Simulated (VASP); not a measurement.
Here is a VASP 6.6.1 calculation.

The input INCAR:

```
  PREC = Accurate
  ENCUT = 520
  EDIFF = 1E-7
  ISMEAR = 0
  SIGMA = 0.1
  LREAL = F
  LASPH = T
  NELM = 100
  ALGO = Normal
  ISIF = 2
  LWAVE = F
  LCHARG = F
  GGA = PE
  NBANDS = 28
```

File KPOINTS:

```
regular mesh
0
Gamma
  6 6 6
```

Contents of POSCAR:

```
Ru
1.0
    4.3001243195      0.0000000000      0.0000000000
   -2.1500621598      3.7240169001      0.0000000000
    0.0000000000      0.0000000000      2.6593728430
Ru
3
Direct
    0.0000000000      0.0000000000      0.0000000000
    0.3333333333      0.6666666667      0.5000000000
    0.6666666667      0.3333333333      0.5000000000
```

Potentials or basis: VASP PAW PBE potentials, release 64 (Ru_pv).

The run is started by

```console
$ cat potpaw_PBE.64/Ru_pv/POTCAR > POTCAR
$ mpirun -np 1 vasp_std > vasp.out
```

(1) Estimate the pressure.

(2) What does it give for the band gap on the k mesh?

Results:

(1) -1.7 GPa.

(2) zero (bands 21 and 22 overlap by 2.29 eV).

Caveat: the k points lie up to 0.39 Å⁻¹ apart, too coarse for converged energies and pressures of a metal.

Time and hardware: the PBE single point behind this (3 atoms in its input) took 12 s of wall time on one MPI rank of Intel Xeon 6975P-C (Granite Rapids). The host was shared with other jobs.
